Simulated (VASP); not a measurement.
Runs of VASP 6.6.1 on CsPdCl3. The structure is that of space group Pm-3m (No. 221), or close to it. The cells are those of the table. 

```tsv
cell	gap on the mesh (eV)	pressure (GPa)
a = 5.130 Å, 5 atoms	none	-6.2
a = 5.029 Å, 5 atoms	none	-4.5
a = 5.163 Å, 5 atoms	none	(a)
a = 4.995 Å, 5 atoms	none	-3.7
```

Alike in all rows: task single point; level LDA; potentials or basis VASP PAW LDA potentials, release 64 (Cs_sv, Pd, Cl); no spin polarisation; k mesh 5 × 5 × 5; cutoff (eV) 500; smearing methfessel-paxton 0.1 eV.

Problem. Estimate the missing entries.

Solution. (a) -6.6.

Caveats: the cell stands under tension; spin-orbit coupling is left out, which moves the levels of the heavy elements.

A k mesh can miss the band edges, and the runs leave out spin-orbit coupling on Cs, Pd.

A gap of «none» marks levels without a gap at the run's occupations.

Cost: 4 timed runs behind this (LDA single point; inputs of 5 atoms) took 18 to 54 s of wall time each, on one MPI rank of AMD EPYC (Zen 3) or Intel Xeon 8481C. Launch command: `mpirun -np 1 vasp_std > vasp.out`. The hosts were shared, so the times are rough.
